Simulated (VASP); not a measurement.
A run of VASP 6.6.1:

Contents of INCAR:

```
PREC = Accurate ; ENCUT = 400
EDIFF = 1E-6 ; ISMEAR = 0
SIGMA = 0.1 ; LREAL = F
LASPH = T ; NELM = 120
ALGO = Normal ; ISIF = 2
LWAVE = F ; LCHARG = F
GGA = PE ; NBANDS = 16
GGA_COMPAT = F
```

Contents of KPOINTS:

```
regular mesh
0
Gamma
  6 6 6
```

The input POSCAR:

```
Cs
1.0
    0.0000000000     -4.4042849400      0.0000000000
    4.4042849400      0.0000000000      0.0000000000
   -2.2021424700      2.2021424700      6.7914523600
Cs
2
Direct
    0.3492092100      0.3492092100      0.6984184200
    0.6507907900      0.6507907900      0.3015815800
```

Potentials or basis: VASP PAW PBE potentials, release 64 (Cs_sv).

The run is started by

```console
$ cat potpaw_PBE.64/Cs_sv/POTCAR > POTCAR
$ mpirun -np 1 vasp_std > vasp.out
```

Hardware: 1 thread of AMD EPYC 7R43 64-Core Processor (Zen 3), with other jobs on the host.

Estimate the wall time of this run.

Run time: 26 s on 1 thread of AMD EPYC 7R43 64-Core Processor (Zen 3), with other jobs on the host, peak memory 0.17 GiB. Counts: scf iterations 11, k points 30.
